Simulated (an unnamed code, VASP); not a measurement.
## Ga: VASP beside the unnamed code

```
Ga
1.0
     2.15710   -3.63934    0.00000
     2.15710    3.63934    0.00000
     0.00000    0.00000    4.30367
Ga
4
Direct
  0.84436 0.15564 0.08594
  0.65564 0.34436 0.58594
  0.15564 0.84436 0.91406
  0.34436 0.65564 0.41406
```

Alike in both runs: task single point; functional LDA; k mesh 11 × 11 × 10; occupations fermi-dirac, width 0.1 eV; no spin polarisation.

```csv
,VASP,unnamed code
version,VASP 6.6.1,unnamed code
potentials or method,"VASP PAW LDA potentials, release 64 (Ga_d)","plane waves (420 eV) with PAW, scalar-relativistic"
plane-wave cutoff (eV),520,420
valence electrons in the cell,52,52
```

The unnamed code gave:

- pressure (GPa): 7.0
- traceless stress, the component that is largest in VASP (GPa): -0.45

**Question.** Which values does VASP return?

**Answer.** Pressure (GPa): 7.3; traceless stress, the component that is largest in VASP (GPa): -0.49.

The unnamed code warns that its potentials were made for another functional, while VASP's fit it. LDA's correlation is that of Perdew and Zunger in VASP and of Perdew and Wang (1992) in the unnamed code.
